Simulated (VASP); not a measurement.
Runs of VASP 6.6.1 on AlN. The structure is that of space group Fm-3m (No. 225), or close to it. The cells are those of the table. 

| cell | gap on the mesh (eV) | pressure (GPa) |
| --- | --- | --- |
| a = 2.770 Å, angles 61.3°, 2 atoms | 4.46 | 13.4 |
| a = 2.811, b = 2.811, c = 2.825 Å, angles 59.8, 59.8, 60.3°, 2 atoms | 4.82 | 7.0 |
| a = 2.783, b = 2.783, c = 2.769 Å, angles 60.2, 60.2, 59.7°, 2 atoms | 4.95 | (c) |
| a = 2.825, b = 2.825, c = 2.853 Å, angles 59.7, 59.7, 60.7°, 2 atoms | 4.54 | 1.4 |
| a = 2.783 Å, angles 60.7°, 2 atoms | 4.77 | (a) |
| a = 2.825, b = 2.825, c = 2.797 Å, angles 60.3, 60.3, 59.3°, 2 atoms | (b) | 7.2 |

Alike in all rows: task electric field gradients; level LDA; potentials or basis VASP PAW LDA potentials, release 64 (Al, N); no spin polarisation; k mesh 12 × 12 × 12; cutoff (eV) 520; smearing fermi-dirac 0.01 eV.

Question: Fill in the values left out.

Answer: (a) 13.3; (b) 4.75; (c) 20.2.

Caveats: the cell stands under pressure (at least some runs); the stress differs along the axes, from -1 to 6 GPa (at least some runs); the stress differs along the axes, from 3 to 9 GPa (at least some runs).

A k mesh can miss the band edges.

Timing: 6 timed runs behind this (inputs of 2 atoms) needed 18 to 28 s of wall time each (median 24 s), on one MPI rank of Intel Xeon Platinum 8259CL (Skylake/Cascade Lake). Launch command: `mpirun -np 1 vasp_std > vasp.out`. The hosts were shared with other jobs.
